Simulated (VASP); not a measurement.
# Te (Im-3m) in VASP: further runs

The runs below take Te through single point, relaxation of cell and atoms, with LDA.

Program: VASP 6.6.1. These are calculated values, not measurements. Logs are shortened: lines on timing, memory, paths and dates and some standing lists are left out, and cuts for length are marked.

**1. The cell of the first run**

The structure is cubic, space group Im-3m (No. 229). Conventional cell: a = 3.765 Å, b = 3.765 Å, c = 3.765 Å, α = 90.00°, β = 90.00°, γ = 90.00°. Te (site symmetry m-3m) has 14 Te at 3.26 to 3.76 Å within 4.3 Å.

This isn't the form of Te at room conditions, which is trigonal, of chains.

**2. Single point, LDA (26.68 Å³/atom)**

INCAR reads:

```
SYSTEM = Te
  PREC = Accurate
  ENCUT = 520
  EDIFF = 1E-7
  ISMEAR = -1
  SIGMA = 0.1
  LREAL = .FALSE.
  LASPH = .TRUE.
  NELM = 60
  ALGO = Normal
  ISIF = 2
  LWAVE = .FALSE.
  LCHARG = .FALSE.
  GGA = CA
  NBANDS = 9
```

KPOINTS reads:

```
regular mesh
0
G
  15 15 15
  0 0 0
```

POSCAR reads:

```
Te
1.0
   -1.8824012020      1.8824012020      1.8824012020
    1.8824012020     -1.8824012020      1.8824012020
    1.8824012020      1.8824012020     -1.8824012020
Te
1
Direct
    0.0000000000      0.0000000000      0.0000000000
```

Potentials or basis: VASP PAW LDA potentials, release 64 (Te).

Run with:

```bash
> cat potpaw_LDA.64/Te/POTCAR > POTCAR
> mpirun -np 1 vasp_std > vasp.out
```

OUTCAR:

```text
SYSTEM = Te
   PREC = Accurate
   ENCUT = 520
   EDIFF = 1E-7
   ISMEAR = -1
   LREAL = .FALSE.
   LASPH = .TRUE.
   NELM = 60
   ISIF = 2
   GGA = CA

 ion  position               nearest neighbor table
   1  0.000  0.000  0.000-

  LATTYP: Found a body centered cubic cell.
 ALAT       =     3.7648024040

  Lattice vectors:

 A1 = (  -1.8824012020,   1.8824012020,   1.8824012020)
 A2 = (   1.8824012020,  -1.8824012020,   1.8824012020)
 A3 = (   1.8824012020,   1.8824012020,  -1.8824012020)

Analysis of symmetry for initial positions (statically):
=====================================================================
 Subroutine PRICEL returns:
 Original cell was already a primitive cell.

 Routine SETGRP: Setting up the symmetry group for a
 body centered cubic supercell.

 Subroutine GETGRP returns: Found 48 space group operations
 (whereof 48 operations were pure point group operations)
 out of a pool of 48 trial point group operations.

The static configuration has the point symmetry O_h .

Analysis of symmetry for dynamics (positions and initial velocities):
=====================================================================
 Subroutine PRICEL returns:
 Original cell was already a primitive cell.

 Routine SETGRP: Setting up the symmetry group for a
 body centered cubic supercell.

 Subroutine GETGRP returns: Found 48 space group operations
 (whereof 48 operations were pure point group operations)
 out of a pool of 48 trial point group operations.

The dynamic configuration has the point symmetry O_h .

 Subroutine INISYM returns: Found 48 space group operations
 (whereof 48 operations are pure point group operations),
 and found     1 'primitive' translations

----------------------------------------------------------------------------------------

                                     Primitive cell

  volume of cell :      26.6807

  direct lattice vectors                    reciprocal lattice vectors
    -1.882401202  1.882401202  1.882401202     0.000000000  0.265618190  0.265618190
     1.882401202 -1.882401202  1.882401202     0.265618190  0.000000000  0.265618190
     1.882401202  1.882401202 -1.882401202     0.265618190  0.265618190  0.000000000

  length of vectors
     3.260414522  3.260414522  3.260414522     0.375640847  0.375640847  0.375640847

  position of ions in fractional coordinates (direct lattice)
     0.000000000  0.000000000  0.000000000

  ion indices of the primitive-cell ions
   primitive index   ion index
                 1           1

----------------------------------------------------------------------------------------

 KPOINTS: regular mesh

Automatic generation of k-mesh.
 Grid dimensions read from file:
 generate k-points for:   15   15   15

 Generating k-lattice:

  Cartesian coordinates                     Fractional coordinates (reciprocal lattice)
     0.000000000  0.017707879  0.017707879     0.066666667  0.000000000  0.000000000
     0.017707879  0.000000000  0.017707879     0.000000000  0.066666667  0.000000000
     0.017707879  0.017707879  0.000000000     0.000000000  0.000000000  0.066666667

  Length of vectors
     0.025042723  0.025042723  0.025042723

  Shift w.r.t. Gamma in fractional coordinates (k-lattice)
     0.000000000  0.000000000  0.000000000

 Subroutine IBZKPT returns following result:
 ===========================================

 Found    120 irreducible k-points:

 Following reciprocal coordinates:
            Coordinates               Weight
  0.000000  0.000000  0.000000      1.000000
  0.066667  0.000000  0.000000     12.000000
  0.133333  0.000000  0.000000     12.000000
  0.200000  0.000000  0.000000     12.000000
  0.266667  0.000000  0.000000     12.000000
  0.333333  0.000000  0.000000     12.000000
[... 16 lines left out ...]
  0.333333  0.200000  0.000000     48.000000
  0.400000  0.200000  0.000000     24.000000
 [... further k-points ...]
   k-points           NKPTS =    120   k-points in BZ     NKDIM =    120   number of bands    NBANDS=      9
   number of dos      NEDOS =    301   number of ions     NIONS =      1
   total plane-waves  NPLWV =  13824
   dimension x,y,z NGX =    24 NGY =   24 NGZ =   24
   dimension x,y,z NGXF=    48 NGYF=   48 NGZF=   48
   ions per type =               1
   NGX,Y,Z   is equivalent  to a cutoff of  12.24, 12.24, 12.24 a.u.
   NGXF,Y,Z  is equivalent  to a cutoff of  24.47, 24.47, 24.47 a.u.
 SYSTEM =  Te
   PREC   = accura    normal or accurate (medium, high low for compatibility)
   ISTART =      0    job   : 0-new  1-cont  2-samecut
   ICHARG =      2    charge: 1-file 2-atom 10-const
   ISPIN  =      1    spin polarized calculation?
   LNONCOLLINEAR =      F non collinear calculations
   LSORBIT =      F    spin-orbit coupling
   LASPH  =      T    aspherical Exc in radial PAW
   ENCUT  =  520.0 eV  38.22 Ry    6.18 a.u.   6.06  6.06  6.06*2*pi/ulx,y,z
   NELM   =     60;   NELMIN=  2; NELMDL= -5     # of ELM steps
   EDIFF  = 0.1E-06   stopping-criterion for ELM
   LREAL  =      F    real-space projection
   EDIFFG = 0.1E-05   stopping-criterion for IOM
   NSW    =      0    number of steps for IOM
   IBRION =     -1    ionic relax: 0-MD 1-quasi-New 2-CG
   NFREE  =      0    steps in history (QN), initial steepest desc. (CG)
   ISIF   =      2    stress and relaxation
   ISYM   =      2    0-nonsym 1-usesym 2-fastsym
   POTIM  = 0.5000    time-step for ionic-motion
   TEBEG  =    0.0;   TEEND  =   0.0 temperature during run
   PSTRESS=    0.0 pullay stress
   NELECT =       6.0000    total number of electrons
   NUPDOWN=      -1.0000    fix difference up-down
   EMIN   =  10.00;   EMAX   =-10.00  energy-range for DOS
   EFERMI =   0.00;   METHOD = LEGACY
   ISMEAR =    -1;   SIGMA  =   0.10  broadening in eV -4-tet -1-fermi 0-gaus
   EFERMI_NEDOS =   21; number of points for ismear=-14 and -15
   IALGO  =     38    algorithm
   IMIX   =      4    mixing-type and parameters
     AMIX     =   0.40;   BMIX     =  1.00
     AMIX_MAG =   1.60;   BMIX_MAG =  1.00
  volume/ion in A,a.u.               =      26.68       180.05
  Fermi-wavevector in a.u.,A,eV,Ry     =   0.995542  1.881302 13.484795  0.991105
  Thomas-Fermi vector in A             =   2.127570
   LORBIT       =      0    0 simple, 1 ext, 2 COOP (PROOUT), +10 PAW based schemes
   GGA     = CA    functional components
   LHFCALC =     F    Hartree Fock is set to
   AEXX    =    0.0000 exact exchange contribution
   IVDW    =     0    specifies the selected vdW correction
   LEPSILON=     F    determine dielectric tensor
   LRPA    =     F    only Hartree local field effects (RPA)
 non-spin polarized calculation
  energy-cutoff  :      520.00
  volume of cell :       26.68
 maximum number of plane-waves:       730
   NGX = 13   NGY = 13   NGZ = 13

 number of electron       5.9999999 magnetization

 Free energy of the ion-electron system (eV)
  ---------------------------------------------------
  ext. energy  EPLUGINS =         0.00000000
  ---------------------------------------------------
  free energy    TOTEN  =        -3.58612974 eV

  energy without entropy =       -3.55549364  energy(sigma->0) =       -3.57081169

 E-fermi :   8.6796     XC(G=0): -10.5136

 val. band max:        8.6756341203   @ k =  -0.1333   0.2000   0.0667
 cond. band min:       8.6947955607   @ k =  -0.4000   0.4000   0.0667
 fundamental gap:      0.0191614403
 Fermi energy:         8.6796225728

 k-point     1 :       0.0000    0.0000    0.0000
  band No.  band energies     occupation
      1      -5.7557      2.00000
      2      11.9401      0.00000
      3      11.9401      0.00000
      4      11.9401      0.00000
      5      18.6238      0.00000
      6      18.6238      0.00000
      7      18.6238      0.00000
      8      19.2316      0.00000
      9      20.5638      0.00000

 k-point     2 :       0.0667    0.0000    0.0000
  band No.  band energies     occupation
      1      -5.6688      2.00000
      2      11.3133      0.00000
      3      11.7086      0.00000
      4      11.8913      0.00000
      5      18.1392      0.00000
      6      18.1733      0.00000
      7      18.9882      0.00000
      8      19.6978      0.00000
      9      19.9206      0.00000

 k-point     3 :       0.1333    0.0000    0.0000
  band No.  band energies     occupation
      1      -5.4101      2.00000
      2       9.8506      0.00002
      3      11.1450      0.00000
      4      11.7506      0.00000
      5      17.1226      0.00000
      6      17.3461      0.00000
      7      19.5738      0.00000
      8      19.8112      0.00000
      9      19.9492      0.00000

 k-point     4 :       0.2000    0.0000    0.0000
  band No.  band energies     occupation
      1      -4.9859      2.00000
      2       8.0929      1.99436
      3      10.4700      0.00000
      4      11.5395      0.00000
      5      16.1510      0.00000
      6      16.6186      0.00000
      7      19.5033      0.00000
      8      20.1251      0.00000
      9      21.2844      0.00000
[... 205 lines left out ...]
 k-point    22 :       0.2667    0.2000    0.0000
  band No.  band energies     occupation
      1      -2.8925      2.00000
      2       4.1565      2.00000
      3       6.7433      2.00000
      4       9.9972      0.00000
      5      15.8780      0.00000
      6      17.5559      0.00000
      7      20.2563      0.00000
      8      21.9772      0.00000
      9      23.5645      0.00000

 k-point    23 :       0.3333    0.2000    0.0000
  band No.  band energies     occupation
      1      -2.2940      2.00000
      2       3.2817      2.00000
      3       6.2529      2.00000
      4       9.8213      0.00002
      5      15.7462      0.00000
      6      18.0271      0.00000
      7      20.2790      0.00000
      8      21.5274      0.00000
      9      24.6639      0.00000

 k-point    24 :       0.4000    0.2000    0.0000
  band No.  band energies     occupation
      1      -2.0319      2.00000
      2       2.9153      2.00000
      3       6.0976      2.00000
      4       9.7609      0.00004
      5      15.6941      0.00000
      6      18.2605      0.00000
      7      20.6168      0.00000
      8      20.7787      0.00000
      9      26.2107      0.00000

 [... further k-points ...]

------------------------ aborting loop because EDIFF is reached ----------------------------------------

  FORCE on cell =-STRESS in cart. coord.  units (eV):
  Direction    XX          YY          ZZ          XY          YZ          ZX
  --------------------------------------------------------------------------------------
  -------------------------------------------------------------------------------------
  Total        0.0032970      0.0032970      0.0032970      0.0000000     -0.0000000      0.0000000
  in kB        0.1979864      0.1979864      0.1979864      0.0000000     -0.0000000      0.0000000
  external PRESSURE =       0.1979864 kB  Pullay stress =       0.0000000 kB

 VOLUME and BASIS-vectors are now :
 -----------------------------------------------------------------------------
  energy-cutoff  :      520.00
  volume of cell :       26.68
      direct lattice vectors                 reciprocal lattice vectors
    -1.882401202  1.882401202  1.882401202     0.000000000  0.265618190  0.265618190
     1.882401202 -1.882401202  1.882401202     0.265618190  0.000000000  0.265618190
     1.882401202  1.882401202 -1.882401202     0.265618190  0.265618190  0.000000000

 POSITION                                       TOTAL-FORCE (eV/Angst)
 -----------------------------------------------------------------------------------
      0.00000      0.00000      0.00000         0.000000      0.000000     -0.000000
 -----------------------------------------------------------------------------------
    total drift:                               -0.000000      0.000000      0.000000

  FREE ENERGIE OF THE ION-ELECTRON SYSTEM (eV)
  ---------------------------------------------------
  free  energy   TOTEN  =        -3.5861297373 eV

  energy  without entropy=       -3.5554936392  energy(sigma->0) =       -3.57081169
```

It took 40 s on 1 thread of AMD EPYC 7R43 (Zen 3), shared host; peak memory 0.11 GiB.

What came out:

```yaml
Free_energy: -3.5861 eV
Pressure: 0.0 GPa
Band_gap_on_the_k_mesh: zero (bands 3 and 4 overlap by 6.41 eV)
```

Levels at points of the mesh, in eV from the Fermi level:
```
           k point  band 1  band 2  band 3  band 4  band 5  band 6  band 7
(0.00, 0.00, 0.00)  -14.44    3.26    3.26    3.26    9.94    9.94    9.94
```

Caveat: spin-orbit coupling is left out, which moves the levels of the heavy elements.

[end of part 1 of 2]
